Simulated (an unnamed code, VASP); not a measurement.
SrO in VASP and in the unnamed code

Contents of POSCAR:

```
SrO
1.0
    4.2700192687      0.0000000000      0.0000000000
   -2.1350096344      3.6979451613      0.0000000000
    0.0000000000      0.0000000000      5.1444717958
Sr O
2 2
Direct
    0.3333333333      0.6666666667      0.9375000000
    0.6666666667      0.3333333333      0.4375000000
    0.3333333333      0.6666666667      0.4375000000
    0.6666666667      0.3333333333      0.9375000000
```

File INCAR.step1:

```
ALGO     = Normal         # electronic algorithm
EDIFF    = 1E-5           # SCF threshold, eV
ENCUT    = 520            # plane-wave cutoff, eV
GGA      = PE             # functional
ISIF     = 2              # what is computed and relaxed
ISMEAR   = 0              # smearing method
LASPH    = T              # aspherical terms in the spheres
LREAL    = F              # projectors in reciprocal space
LWAVE    = T              # write WAVECAR
NBANDS   = 24             # bands
NELM     = 80             # most SCF steps
PREC     = Accurate       # precision mode
SIGMA    = 0.01           # smearing width, eV
```

Contents of INCAR.step2:

```
ALGO     = Normal         # electronic algorithm
EDIFF    = 1E-7           # SCF threshold, eV
ENCUT    = 520            # plane-wave cutoff, eV
GGA      = PE             # functional
HFSCREEN = 0.2079         # screening, 1/A
ISIF     = 2              # what is computed and relaxed
ISMEAR   = 0              # smearing method
ISTART   = 1            
LASPH    = T              # aspherical terms in the spheres
LCHARG   = T              # write CHGCAR
LELF     = T              # ELF
LHFCALC  = T              # exact exchange
LREAL    = F              # projectors in reciprocal space
LVHAR    = T            
LWAVE    = F              # write WAVECAR
NBANDS   = 24             # bands
NELM     = 80             # most SCF steps
PREC     = Accurate       # precision mode
PRECFOCK = Normal       
SIGMA    = 0.01           # smearing width, eV
```

File KPOINTS:

```
k-points
0
Gamma
  6 6 2
```

Input for the unnamed code:

```yaml
crystal:
  lattice:
    - [4.2700192687, 0.0, 0.0]
    - [-2.1350096344, 3.6979451613, 0.0]
    - [0.0, 0.0, 5.1444717958]
  atoms:
    - { symbol: Sr, position: [0.3333333333, 0.6666666667, 0.9375] }
    - { symbol: Sr, position: [0.6666666667, 0.3333333333, 0.4375] }
    - { symbol: O, position: [0.3333333333, 0.6666666667, 0.4375] }
    - { symbol: O, position: [0.6666666667, 0.3333333333, 0.9375] }
kpoints:
  mp_grid: { grid: [6, 6, 2] }
hamiltonian:
  xc: hse06
scf:
  occupations: { method: fixed }
  n_extra_bands: 5
output:
  forces: true
  stress: true
  eigenvalues: true
```

Alike in both runs: task single point; functional HSE06; k mesh 6 × 6 × 2; no spin polarisation.

|  | VASP | unnamed code |
| --- | --- | --- |
| version | VASP 6.6.1 | unnamed code |
| potentials or method | VASP PAW PBE potentials, release 64 (Sr_sv, O) | plane waves, PAW |
| plane-wave cutoff (eV) | 520 | 420 |
| occupations | gaussian, width 0.01 eV | fixed |
| valence electrons in the cell | 32 | 32 |

The unnamed code gave:

| Property | Result |
| --- | --- |
| gap on the k mesh at the Fermi level (eV) | 4.00 |
| pressure (GPa) | -0.1 |
| traceless stress, the component that is largest in VASP (GPa) | 0.66 |

Problem. Estimate VASP's values.

Solution. gap on the k mesh at the Fermi level (eV): 3.99; pressure (GPa): 0.4; traceless stress, the component that is largest in VASP (GPa): 0.61.

The unnamed code's warnings: stress exchange threshold loose, stress scf threshold loose.

The k mesh is coarse, so the values compare programs but aren't converged.

Time and hardware:

- unnamed code: 18 s of wall time on 4 threads of an Arm Neoverse N1, started by `dft run input.yaml --threads 4 --pin off --max-ram 4608MiB --backend cpu --events-out ev --progress --plain --runs-dir out`.

Each run was timed once on a shared host, so it is rough. A time includes anything else that the run computed. The unnamed code was a development build. These times show the scale of the cost.
